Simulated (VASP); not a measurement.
Set up this calculation in VASP 6.6.1, as the native input.

* Task: single point
* Functional: PBE
* Potentials or basis: VASP PAW PBE potentials, release 64 (Be, Zn, Se)
* Cutoff: 520 eV
* k mesh: 6 × 6 × 6
* Occupations: gaussian, width 0.1 eV
* Spin: no spin polarisation
* Dipole correction: no
* Further INCAR settings: ALGO = Normal; EDIFF = 1e-06; NBANDS = 41

The structure of Be3Zn2Se5 lies in POSCAR:

```
Be3Zn2Se5
1.0
   -1.8945352600      1.8945352600     13.3963873300
    1.8945352600     -1.8945352600     13.3963873300
    1.8945352600      1.8945352600    -13.3963873300
Be Zn Se
3 2 5
Direct
    0.5000000000      0.5000000000      0.0000000000
    0.7000000000      0.7000000000      0.0000000000
    0.3000000000      0.3000000000      0.0000000000
    0.9000000000      0.9000000000      0.0000000000
    0.1000000000      0.1000000000      0.0000000000
    0.4500000000      0.9500000000      0.5000000000
    0.0500000000      0.5500000000      0.5000000000
    0.6500000000      0.1500000000      0.5000000000
    0.2500000000      0.7500000000      0.5000000000
    0.8500000000      0.3500000000      0.5000000000
```

The input as run:

INCAR

```
ALGO = Normal ; EDIFF = 1E-6
ENCUT = 520 ; GGA = PE
ISIF = 2 ; ISMEAR = 0
LASPH = T ; LCHARG = T
LELF = T ; LREAL = F
LVHAR = T ; LWAVE = F
NBANDS = 41 ; NELM = 80
PREC = Accurate ; SIGMA = 0.1
```

KPOINTS

```
k-points
0
Gamma
  6 6 6
```

Potentials or basis: VASP PAW PBE potentials, release 64 (Be, Zn, Se).

Command:

```bash
$ cat potpaw_PBE.64/Be/POTCAR potpaw_PBE.64/Zn/POTCAR potpaw_PBE.64/Se/POTCAR > POTCAR
$ mpirun -np 1 vasp_std > vasp.out
```

Results of the run:

- Pressure: 3.7 GPa
- Largest force: 2.068 eV/Å
- Band gap on the k mesh: 2.65 eV (least direct gap 2.77 eV)

Caveat: the cell stands under pressure; forces of over 1 eV/Å act on the atoms, so gaps and moduli don't describe the material at rest.

Wall time 73 min on 1 thread of AMD EPYC 7R13, with other jobs on the host, peak memory 2 GiB.
